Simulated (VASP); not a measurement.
Here is a VASP 6.6.1 calculation.

The input INCAR:

```
PREC = Accurate ; ENCUT = 700
EDIFF = 1E-6 ; ISMEAR = 0
SIGMA = 0.05 ; LREAL = False
LASPH = True ; NELM = 120
ALGO = Normal ; ISIF = 2
LWAVE = False ; LCHARG = False
GGA = PS ; NBANDS = 22
GGA_COMPAT = False
```

Contents of KPOINTS:

```
Automatic mesh
0
Gamma
  12 12 6
```

The input POSCAR:

```
NiO2
1.0
    2.8624235356      0.0000000000      0.0000000000
   -1.4312117678      2.4789314982      0.0000000000
    0.0000000000      0.0000000000      4.7038205961
Ni O
1 2
Direct
    0.0000000000      0.0000000000      0.5000000000
    0.6666666667      0.3333333333      0.6876599244
    0.3333333333      0.6666666667      0.3123400756
```

Potentials or basis: VASP PAW PBE potentials, release 64 (Ni_sv_GW, O).

Launch:

```sh
$ cat potpaw_PBE.64/Ni_sv_GW/POTCAR potpaw_PBE.64/O/POTCAR > POTCAR
$ mpirun -np 1 vasp_std > vasp.out
```

Task: Estimate the pressure.

Result: -4.6 GPa.

Task: Predict the largest force.

Result: 0.293 eV/Å.

Task: What does it give for the band gap on the k mesh?

Result: 0.89 eV (least direct gap 1.21 eV).

Stress tensor (GPa, compression positive):
```
-7.92  0.00  0.00
 0.00 -7.92  0.00
 0.00  0.00  2.08
```

Caveat: the stress differs along the axes, from -8 to 2 GPa; the PAW data sets were made with another functional, which shifts forces and pressure a little; the run has no spin polarisation. Spin polarisation is off, so any magnetic state and its effect on volume and gap are missing.

Run time: the PBEsol single point behind this (3 atoms in its input) took 2.1 min of wall time on one MPI rank of Intel Xeon Platinum 8259CL (Skylake/Cascade Lake). The host was shared with other jobs, which can slow a run.
